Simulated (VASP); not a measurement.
# AlFe (P1) in VASP: single point with PBE

Aim: the single point of AlFe with PBE.

Everything below comes from runs of VASP 6.6.1. Logs are shortened: lines on timing, memory, paths and dates and some standing lists are left out, and cuts for length are marked.

**1. The cell of the first run**

The typed cell holds 8 atoms: a = 6.195 Å, b = 6.195 Å, c = 3.098 Å, α = 90.00°, β = 90.00°, γ = 90.00°.

**2. Single point, PBE, collinear spin, antiferromagnetic start**

File INCAR:

```
PREC = Accurate ; ENCUT = 600
EDIFF = 1E-6 ; ISMEAR = -1
SIGMA = 0.1 ; LREAL = F
LASPH = T ; NELM = 200
ALGO = Normal ; ISIF = 2
LWAVE = F ; LCHARG = F
ISPIN = 2 ; MAGMOM = 4 -4 -4 4 0 0 0 0
LORBIT = 11 ; LMAXMIX = 4
GGA = PE ; NBANDS = 36
GGA_COMPAT = F
```

File KPOINTS:

```
Automatic mesh
0
Gamma
  1 1 1
```

File POSCAR:

```
AlFe
1.0
    6.1951993290      0.0000000000      0.0000000000
    0.0000000000      6.1951993290      0.0000000000
    0.0000000000      0.0000000000      3.0975996640
Fe Al
4 4
Direct
    0.0167509800      0.0172882350      0.0412960780
    0.0025549020      0.5274843140      0.0460019610
    0.5205156860      0.0252882350      0.0446686270
    0.5071823530      0.5162686270      0.0302372550
    0.2654960780      0.2736411760      0.5449823530
    0.2662019610      0.7739549020      0.5358058820
    0.7569470590      0.2670529410      0.5463941180
    0.7516921570      0.7711313730      0.5429431370
```

Potentials or basis: VASP PAW PBE potentials, release 64 (Fe, Al).

Run with:

```bash
cat potpaw_PBE.64/Fe/POTCAR potpaw_PBE.64/Al/POTCAR > POTCAR
mpirun -np 1 vasp_gam > vasp.out
```

OUTCAR:

```text
PREC = Accurate
   ENCUT = 600
   EDIFF = 1E-6
   ISMEAR = -1
   LREAL = F
   LASPH = T
   NELM = 200
   ISIF = 2
   ISPIN = 2
   LORBIT = 11
   GGA = PE

 ion  position               nearest neighbor table
   1  0.017  0.017  0.041-   6 2.65   6 2.67   5 2.69   5 2.71   7 2.71   8 2.72   7 2.73   8 2.73
                             2 3.04   3 3.07   3 3.12
   2  0.003  0.527  0.046-   8 2.66   8 2.67   6 2.70   7 2.70   7 2.71   6 2.74   5 2.74   5 2.75
                             1 3.04   4 3.07
   3  0.521  0.025  0.045-   7 2.60   7 2.61   8 2.63   8 2.64   6 2.69   5 2.69   5 2.70   6 2.72
                             4 3.04   1 3.07   1 3.12
   4  0.507  0.516  0.030-   5 2.60   7 2.65   5 2.65   8 2.66   6 2.67   6 2.69   8 2.70   7 2.71
                             3 3.04   2 3.07
   5  0.265  0.274  0.545-   4 2.60   4 2.65   3 2.69   1 2.69   3 2.70   1 2.71   2 2.74   2 2.75
                             7 3.04   6 3.10   6 3.10   7 3.15
   6  0.266  0.774  0.536-   1 2.65   1 2.67   4 2.67   3 2.69   4 2.69   2 2.70   3 2.72   2 2.74
                             8 3.01   5 3.10   5 3.10   8 3.19
   7  0.757  0.267  0.546-   3 2.60   3 2.61   4 2.65   2 2.70   2 2.71   4 2.71   1 2.71   1 2.73
                             5 3.04   8 3.07   8 3.12   5 3.15
   8  0.752  0.771  0.543-   3 2.63   3 2.64   2 2.66   4 2.66   2 2.67   4 2.70   1 2.72   1 2.73
                             6 3.01   7 3.07   7 3.12   6 3.19

  LATTYP: Found a simple tetragonal cell.
 ALAT       =     6.1951993290
 C/A-ratio  =     0.4999999999

  Lattice vectors:

 A1 = (   6.1951993290,   0.0000000000,   0.0000000000)
 A2 = (   0.0000000000,   6.1951993290,   0.0000000000)
 A3 = (   0.0000000000,   0.0000000000,   3.0975996640)

Analysis of symmetry for initial positions (statically):
=====================================================================
 Subroutine PRICEL returns:
 Original cell was already a primitive cell.

 Routine SETGRP: Setting up the symmetry group for a
 simple tetragonal supercell.

 Subroutine GETGRP returns: Found  1 space group operations
 (whereof  1 operations were pure point group operations)
 out of a pool of 16 trial point group operations.

The static configuration has the point symmetry C_1 .

Analysis of symmetry for dynamics (positions and initial velocities):
=====================================================================
 Subroutine PRICEL returns:
 Original cell was already a primitive cell.

 Routine SETGRP: Setting up the symmetry group for a
 simple tetragonal supercell.

 Subroutine GETGRP returns: Found  1 space group operations
 (whereof  1 operations were pure point group operations)
 out of a pool of 16 trial point group operations.

The dynamic configuration has the point symmetry C_1 .
[... 147 lines left out ...]
  free energy    TOTEN  =       -58.17048204 eV

  energy without entropy =      -57.84371570  energy(sigma->0) =      -58.00709887

 E-fermi :   7.2130     XC(G=0): -11.0836

 val. band max:        7.0687913122   @ k =   0.0000   0.0000   0.0000
 cond. band min:       7.2200553738   @ k =   0.0000   0.0000   0.0000
 fundamental gap:      0.1512640616
 Fermi energy:         7.2130192699

 spin component 1

 k-point     1 :       0.0000    0.0000    0.0000
  band No.  band energies     occupation
      1      -3.2908      1.00000
      2       0.1257      1.00000
      3       0.1318      1.00000
      4       0.7984      1.00000
      5       0.8710      1.00000
      6       1.7408      1.00000
[... 26 lines left out ...]
     33      14.0357      0.00000
     34      14.0424      0.00000
 Fermi energy:         7.2130192699

 spin component 2

 k-point     1 :       0.0000    0.0000    0.0000
  band No.  band energies     occupation
      1      -3.2885      1.00000
      2       0.1302      1.00000
      3       0.1313      1.00000
      4       0.7960      1.00000
      5       0.9258      1.00000
      6       1.7462      1.00000
[... 26 lines left out ...]
     33      14.0360      0.00000
     34      14.0404      0.00000
 [bands above 34 left out]

------------------------ aborting loop because EDIFF is reached ----------------------------------------

  FORCE on cell =-STRESS in cart. coord.  units (eV):
  Direction    XX          YY          ZZ          XY          YZ          ZX
  --------------------------------------------------------------------------------------
  -------------------------------------------------------------------------------------
  Total       11.8113370     12.1018043    -58.4349127     -0.0394099      0.0171382     -0.0065170
  in kB      159.1746074    163.0890674   -787.4937665     -0.5311051      0.2309623     -0.0878262
  external PRESSURE =    -155.0766972 kB  Pullay stress =       0.0000000 kB

 VOLUME and BASIS-vectors are now :
 -----------------------------------------------------------------------------
  energy-cutoff  :      600.00
  volume of cell :      118.89
      direct lattice vectors                 reciprocal lattice vectors
     6.195199329  0.000000000  0.000000000     0.161415307  0.000000000  0.000000000
     0.000000000  6.195199329  0.000000000     0.000000000  0.161415307  0.000000000
     0.000000000  0.000000000  3.097599664     0.000000000  0.000000000  0.322830614

 POSITION                                       TOTAL-FORCE (eV/Angst)
 -----------------------------------------------------------------------------------
      0.10378      0.10710      0.12792        -0.181118      0.086124      0.036466
      0.01583      3.26787      0.14250         0.279348     -0.134116     -0.054909
      3.22470      0.15667      0.13837        -0.405379     -0.068638     -0.045056
      3.14210      3.19839      0.09366         0.140737      0.127645      0.182092
      1.64480      1.69526      1.68814        -0.097276     -0.093313     -0.060386
      1.64917      4.79480      1.65971         0.024479      0.007993      0.026833
      4.68944      1.65445      1.69251         0.150150      0.058911     -0.048277
      4.65688      4.77731      1.68182         0.089057      0.015394     -0.036762
 -----------------------------------------------------------------------------------
    total drift:                                0.000217      0.000652      0.000102

  FREE ENERGIE OF THE ION-ELECTRON SYSTEM (eV)
  ---------------------------------------------------
  free  energy   TOTEN  =       -58.1704820429 eV

  energy  without entropy=      -57.8437157027  energy(sigma->0) =      -58.00709887

 total charge

# of ion       s       p       d       tot
------------------------------------------
    1        0.450   0.327   6.234   7.012
    2        0.449   0.327   6.224   6.999
    3        0.459   0.332   6.323   7.114
    4        0.454   0.332   6.297   7.083
    5        0.450   0.303   0.000   0.753
    6        0.450   0.303   0.000   0.753
    7        0.450   0.306   0.000   0.756
    8        0.450   0.306   0.000   0.756
--------------------------------------------------
tot          3.612   2.537  25.078  31.227

 magnetization (x)

# of ion       s       p       d       tot
------------------------------------------
    1        0.004   0.019   2.588   2.611
    2       -0.006  -0.019  -2.605  -2.630
    3       -0.004  -0.015  -2.001  -2.020
    4        0.003   0.018   2.402   2.423
    5       -0.001  -0.002   0.000  -0.003
    6       -0.001  -0.001   0.000  -0.001
    7        0.001  -0.001   0.000   0.000
    8        0.001  -0.000   0.000   0.001
--------------------------------------------------
tot         -0.003   0.000   0.385   0.382
```

Wall time 2.7 min (1 thread of Intel Xeon 8481C, shared host); peak memory 0.3 GiB.

Results:

| Quantity | Value |
| --- | --- |
| Free energy | -58.1705 eV |
| Pressure | -15.5 GPa |
| Largest force | 0.414 eV/Å |
| Net moment | 0.38 μB per cell |
| Site moments | Fe +2.61, -2.63, -2.02, +2.42; Al -0.00, +0.00 (each value once) μB |
| Valence electrons inside the program's atomic spheres | Fe 7.01, 7.00, 7.11, 7.08; Al 0.75, 0.76 (each value once) |

Forces in eV/Å, atoms in the order of the input:
```
Fe  -0.181  0.086  0.036
Fe   0.279 -0.134 -0.055
Fe  -0.405 -0.069 -0.045
Fe   0.141  0.128  0.182
Al  -0.097 -0.093 -0.060
Al   0.024  0.008  0.027
Al   0.150  0.059 -0.048
Al   0.089  0.015 -0.037
```

Stress tensor (GPa, compression positive):
```
 15.92  -0.05  -0.01
 -0.05  16.31   0.02
 -0.01   0.02 -78.75
```

Caveat: the k points lie up to 2.03 Å⁻¹ apart, too coarse for converged energies, forces and pressures.
